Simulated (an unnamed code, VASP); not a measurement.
**Two plane-wave programs on TiSi2**

```
Ti Si
1.0
     1.80511   -6.67067    0.00000
     1.80511    6.67067    0.00000
     0.00000    0.00000    3.64994
Ti Si
2 4
Direct
  0.89751 0.10249 0.75000
  0.10249 0.89751 0.25000
  0.55998 0.44002 0.75000
  0.44002 0.55998 0.25000
  0.24972 0.75028 0.75000
  0.75028 0.24972 0.25000
```

Change from the starting cell: volume 14.650 Å^3 an atom, stretch along b over the lengths across it, relative to the relaxed cell 0.9736.

Alike in both runs: task single point; functional PBEsol; k mesh 14 × 14 × 12; occupations gaussian, width 0.15 eV; no spin polarisation.

```csv
,VASP,unnamed code
version,VASP 6.6.1,unnamed code
potentials or method,"VASP PAW PBE potentials, release 64 (Ti_sv, Si)","scalar-relativistic, plane waves, PAW"
plane-wave cutoff (eV),520,520
valence electrons in the cell,40,40
```

```tsv
	VASP	unnamed code	unnamed code less VASP
gap on the k mesh at the Fermi level (eV)	none	none	-
pressure (GPa)	-7.2	-7.3	-0.08
traceless stress, the component that is largest in VASP (GPa)	4.45	4.48	+0.028
rms of the force components (eV/Å)	0.023	0.022	-0.0007
```

VASP's potentials were made for PBE, not for PBEsol, and the unnamed code warns of the same on its side. Atom by atom the forces differ by 0.001 eV/Å (rms over components). A gap of «none» marks a metal or a gap that the smearing closes.

Run times:

|  | VASP | unnamed code |
| --- | --- | --- |
| wall time | not given | 40 s |
| run on | 1 core | 4 threads |
| processor | Intel Xeon 8259CL | Arm Neoverse N1 |
| launch command | `mpirun -np 1 vasp_std > vasp.out` | `dft run input.yaml --threads 4 --pin off --max-ram 8192MiB --backend cpu --events-out ev --progress --plain --runs-dir out` |

Each run was timed once on a host shared with other jobs, which can slow it. A time includes anything else that the run computed. The unnamed code was a development build. These times show the scale of the cost.
